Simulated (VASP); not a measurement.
Crystal: AlGaAs2.

```
Al As Ga
1.0
     3.90830    0.00000    0.00000
     0.00000    3.90830    0.00000
     0.00000    0.00000    5.51112
Al As Ga
1 2 1
Direct
  0.00000 0.00000 0.00000
  0.00000 0.50000 0.24953
  0.50000 0.00000 0.75047
  0.50000 0.50000 0.50000
```

This cell differs from its parent crystal: strain -2.7%.

Base run:

- Program: VASP 6.6.1
- Functional: PBE
- Potentials or basis: VASP PAW PBE potentials, release 64 (Al, As, Ga_d)
- Cutoff: 500 eV
- k mesh: 6 × 6 × 4
- Occupations: fermi-dirac, width 0.02 eV
- Spin: no spin polarisation

Its results: band gap on the k mesh 1.31 eV (least direct gap 1.39 eV); pressure 9.8 GPa; largest force 0.070 eV/Å.

Question: The run is repeated on the same cell with these changes: functional from PBE to r2SCAN; cutoff from 500 eV to 550 eV; occupations from fermi-dirac, width 0.02 eV to gaussian, width 0.01 eV. What comes out?

Answer: Band gap on the k mesh 1.65 eV (least direct gap 1.72 eV); pressure 7.3 GPa; largest force 0.022 eV/Å.

Caveats: the cell stands under pressure; the PAW data sets were made with another functional, which shifts forces and pressure a little (at least some runs).

A k mesh can miss the band edges.

Wall-clock times with 4 atoms in the input: PBE single point, 55 s; r2SCAN single point, 2.9 min. They ran on one MPI rank of Intel Xeon 8481C. Launch command: `mpirun -np 1 vasp_std > vasp.out`. Each time covers all that its run computed. The hosts were shared with other jobs.
